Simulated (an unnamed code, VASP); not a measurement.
## TlZnCl3 in VASP and in the unnamed code

The input INCAR:

```
ALGO     = Normal         # electronic algorithm
EDIFF    = 1E-6           # SCF threshold, eV
ENCUT    = 520            # plane-wave cutoff, eV
GGA      = PE             # functional
ISIF     = 2              # what is computed and relaxed
ISMEAR   = 0              # smearing method
LASPH    = T              # aspherical terms in the spheres
LCHARG   = T              # write CHGCAR
LELF     = T              # ELF
LREAL    = F              # projectors in reciprocal space
LVHAR    = T            
LWAVE    = F              # write WAVECAR
NBANDS   = 31             # bands
NELM     = 100            # most SCF steps
PREC     = Accurate       # precision mode
SIGMA    = 0.01           # smearing width, eV
```

KPOINTS

```
k-points
0
Gamma
  4 4 4
```

The input POSCAR:

```
TlZnCl3
1.0
    4.9256366350      0.0000000000      0.0000000000
    0.0000000000      4.9256366350      0.0000000000
    0.0000000000      0.0000000000      4.9256366350
Tl Zn Cl
1 1 3
Direct
    0.0000000000      0.0000000000      0.0000000000
    0.5000000000      0.5000000000      0.5000000000
    0.5000000000      0.5000000000      0.0000000000
    0.5000000000      0.0000000000      0.5000000000
    0.0000000000      0.5000000000      0.5000000000
```

Input for the unnamed code:

```yaml
crystal:
  lattice:
    - [4.925636635, 0.0, 0.0]
    - [0.0, 4.925636635, 0.0]
    - [0.0, 0.0, 4.925636635]
  atoms:
    - { symbol: Tl, position: [0.0, 0.0, 0.0] }
    - { symbol: Zn, position: [0.5, 0.5, 0.5] }
    - { symbol: Cl, position: [0.5, 0.5, 0.0] }
    - { symbol: Cl, position: [0.5, 0.0, 0.5] }
    - { symbol: Cl, position: [0.0, 0.5, 0.5] }
kpoints:
  mp_grid: { grid: [4, 4, 4] }
hamiltonian:
  xc: pbe
scf:
  occupations: { method: fixed }
  n_extra_bands: 5
output:
  forces: true
  stress: true
  eigenvalues: true
```

Alike in both runs: task single point; functional PBE; k mesh 4 × 4 × 4; no spin polarisation.

|  | VASP | unnamed code |
| --- | --- | --- |
| version | VASP 6.6.1 | unnamed code |
| potentials or method | VASP PAW PBE potentials, release 64 (Tl_d, Zn, Cl) | plane waves, PAW |
| plane-wave cutoff (eV) | 520 | 420 |
| occupations | gaussian, width 0.01 eV | fixed |
| valence electrons in the cell | 46 | 46 |

```tsv
	VASP	unnamed code	unnamed code less VASP
gap on the k mesh at the Fermi level (eV)	1.60	1.59	-0.005
pressure (GPa)	1.2	1.2	+0.03
```

Spin-orbit coupling is off throughout.

How long it took:

|  | VASP | unnamed code |
| --- | --- | --- |
| wall time | not given | 1.2 s |
| run on | 1 core | 2 threads |
| processor | Intel Xeon 6975P-C (Granite Rapids) | Arm Neoverse V2 |
| launch command | `mpirun -np 1 vasp_std > vasp.out` | `dft run input.yaml --threads 2 --pin off --max-ram 3686MiB --backend cpu --events-out ev --progress --plain --runs-dir out` |

Each time is that of a single run on a shared host, so it is rough. A run may also have computed things that aren't shown. The unnamed code was a development build.
